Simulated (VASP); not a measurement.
Set up this calculation in VASP 6.6.1, as the native input.

```yaml
Task: single point
Functional: PBE
Potentials_or_basis: VASP PAW PBE potentials, release 64 (Be, Se, O)
Cutoff: 600 eV
k_mesh: 2 × 2 × 3
Occupations: gaussian, width 0.15 eV
Spin: no spin polarisation
Dipole_correction: no
Further_INCAR_settings: ALGO = Normal; EDIFF = 1e-06; NBANDS = 36
```

The structure of Be3Se2O lies in POSCAR:

```
Be3Se2O
1.0
    5.0784514969     -2.8725097418      0.0000000000
    5.0784514969      2.8725097418      0.0000000000
    0.0000000000      0.0000000000      5.4334911274
Be Se O
6 4 2
Direct
    0.8386159009      0.4292519473      0.9139391818
    0.5707480527      0.1613840991      0.9139391818
    0.1090554099      0.8909445901      0.8281222671
    0.4292519473      0.8386159009      0.4139391818
    0.1613840991      0.5707480527      0.4139391818
    0.8909445901      0.1090554099      0.3281222671
    0.8346026880      0.4840959937      0.5069255824
    0.4840959937      0.8346026880      0.0069255824
    0.1653973120      0.5159040063      0.0069255824
    0.5159040063      0.1653973120      0.5069255824
    0.8537903551      0.1462096449      0.9993482045
    0.1462096449      0.8537903551      0.4993482045
```

These files were run (other wordings do the same):

INCAR

```
PREC = Accurate ; ENCUT = 600
EDIFF = 1E-6 ; ISMEAR = 0
SIGMA = 0.15 ; LREAL = F
LASPH = T ; NELM = 120
ALGO = Normal ; ISIF = 2
LWAVE = F ; LCHARG = F
GGA = PE ; NBANDS = 36
GGA_COMPAT = F
```

KPOINTS

```
regular mesh
0
Gamma
  2 2 3
```

Potentials or basis: VASP PAW PBE potentials, release 64 (Be, Se, O).

The run is started by

```bash
$ cat potpaw_PBE.64/Be/POTCAR potpaw_PBE.64/Se/POTCAR potpaw_PBE.64/O/POTCAR > POTCAR
$ mpirun -np 1 vasp_std > vasp.out
```

It gave:

```
Pressure               : 0.1 GPa
Largest force          : 0.018 eV/Å
Band gap on the k mesh : 3.32 eV
```

Caveat: the k points lie up to 0.63 Å⁻¹ apart.

Wall time 57 s on 1 thread of Intel Xeon 8481C (shared host), peak memory 0.33 GiB.
